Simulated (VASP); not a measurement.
Wanted: the native input for a VASP 6.6.1 run.

```yaml
Task: single point
Functional: revPBE
Potentials_or_basis: VASP PAW PBE potentials, release 64 (Ni)
Cutoff: 520 eV
k_mesh: 25 × 25 × 23
Occupations: fermi-dirac, width 0.1 eV
Spin: no spin polarisation
Dipole_correction: no
Further_INCAR_settings: ALGO = Normal; EDIFF = 1e-06; NBANDS = 17
```

The structure of Ni lies in POSCAR:

```
Ni
1.0
   -2.9660166606      2.9663436363      1.2256011131
    2.9663436363     -2.9660166606      1.2256011131
    1.5451105245      1.5451105245     -1.2250022564
Ni
2
Direct
    0.0000209121      0.9999790879      0.0000000000
    0.7499790879      0.2500209121      0.5000000000
```

These files were run (other wordings do the same):

INCAR

```
SYSTEM = Ni
  PREC = Accurate
  ENCUT = 520
  EDIFF = 1E-6
  ISMEAR = -1
  SIGMA = 0.1
  LREAL = .False.
  LASPH = .True.
  NELM = 60
  ALGO = Normal
  ISIF = 2
  LWAVE = .False.
  LCHARG = .False.
  GGA = RE
  NBANDS = 17
```

KPOINTS

```
Automatic mesh
0
Gamma
  25 25 23
  0 0 0
```

Potentials or basis: VASP PAW PBE potentials, release 64 (Ni).

Run with:

```sh
$ cat potpaw_PBE.64/Ni/POTCAR > POTCAR
$ mpirun -np 1 vasp_std > vasp.out
```

It gave:

```yaml
Pressure: 0.2 GPa
Band_gap_on_the_k_mesh: zero (bands 10 and 11 overlap by 0.72 eV)
```

Caveat: the PAW data sets were made with another functional, which shifts forces and pressure a little; the run has no spin polarisation.

Wall time 53 min on 1 thread of Oxide Virtual Turin-like Processor, with other jobs on the host, peak memory 1.2 GiB.
